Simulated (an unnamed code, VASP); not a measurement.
H2Os3 in VASP and in the unnamed code

```
H Os
1.0
     4.26250    0.00000    0.00000
    -2.13125    3.69144    0.00000
     0.00000    0.00000    3.37128
H Os
2 3
Direct
  0.33333 0.66667 0.50000
  0.66667 0.33333 0.50000
  0.00000 0.00000 0.50000
  0.33333 0.66667 0.00000
  0.66667 0.33333 0.00000
```

Alike in both runs: functional PBE; k mesh 6 × 6 × 6; occupations gaussian, width 0.1 eV; no spin polarisation.

The unnamed code relaxed the structure, and its values are those at the end. VASP's run is a single point on that final structure, the one shown.

```csv
,VASP,unnamed code
version,VASP 6.6.1,unnamed code
potentials or method,"VASP PAW PBE potentials, release 64 (H, Os)","scalar-relativistic, plane waves, PAW"
plane-wave cutoff (eV),520,420
valence electrons in the cell,26,50
```

|  | VASP | unnamed code | unnamed code less VASP |
| --- | --- | --- | --- |
| gap on the k mesh at the Fermi level (eV) | none | none | - |
| pressure (GPa) | 0.2 | 0.1 | -0.15 |

A gap of «none» marks a metal or a gap that the smearing closes. VASP's potentials hold 26 valence electrons a cell and the unnamed code's 50, so a difference there can come from the potentials and not from the codes.

Neither program's run includes spin-orbit coupling.

Time and hardware:

|  | VASP | unnamed code |
| --- | --- | --- |
| wall time | not given | 3.4 s |
| run on | 1 core | 1 thread |
| processor | Intel Xeon 6975P-C (Granite Rapids) | Intel Xeon Platinum 8559C (Emerald Rapids) |
| launch command | `mpirun -np 1 vasp_std > vasp.out` | `dft run input.yaml --threads 1 --pin off --max-ram 2560MiB --backend cpu --events-out ev --progress --plain --runs-dir out` |

Each run was timed once on a shared host, so it is rough. The unnamed code's time covers its whole relaxation, of 3 steps. The unnamed code was a development build.
